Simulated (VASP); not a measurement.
NaTaO, 3 atoms in the cell. The typed cell holds 3 atoms: a = 2.981 Å, b = 2.981 Å, c = 6.572 Å, α = 90.00°, β = 90.00°, γ = 90.02°. The cell was generated, and may not be a known phase.

- Program: VASP 6.6.1
- Task: single point
- Functional: PBE
- Potentials or basis: VASP PAW PBE potentials, release 64 (Na_sv, Ta_sv_GW, O)
- Cutoff: 1130 eV
- k mesh: 6 × 6 × 4
- Occupations: gaussian, width 0.2 eV
- Spin: no spin polarisation
- Dipole correction: no
- Further INCAR settings: ALGO = Normal; EDIFF = 1e-06; NBANDS = 21

Potentials or basis: VASP PAW PBE potentials, release 64 (Na_sv, Ta_sv_GW, O).

The run is started by

```console
$ cat potpaw_PBE.64/Na_sv/POTCAR potpaw_PBE.64/Ta_sv_GW/POTCAR potpaw_PBE.64/O/POTCAR > POTCAR
$ mpirun -np 1 vasp_std > vasp.out
```

Hardware: 1 thread of AMD EPYC 7R13 Processor (Zen 3), with other jobs on the host.

Task: Estimate the wall time of this run.

Result: Wall time 2.1 min on 1 thread of AMD EPYC 7R13 Processor (Zen 3), on a shared host, peak memory 0.39 GiB. Counts: scf iterations 17, k points 39.
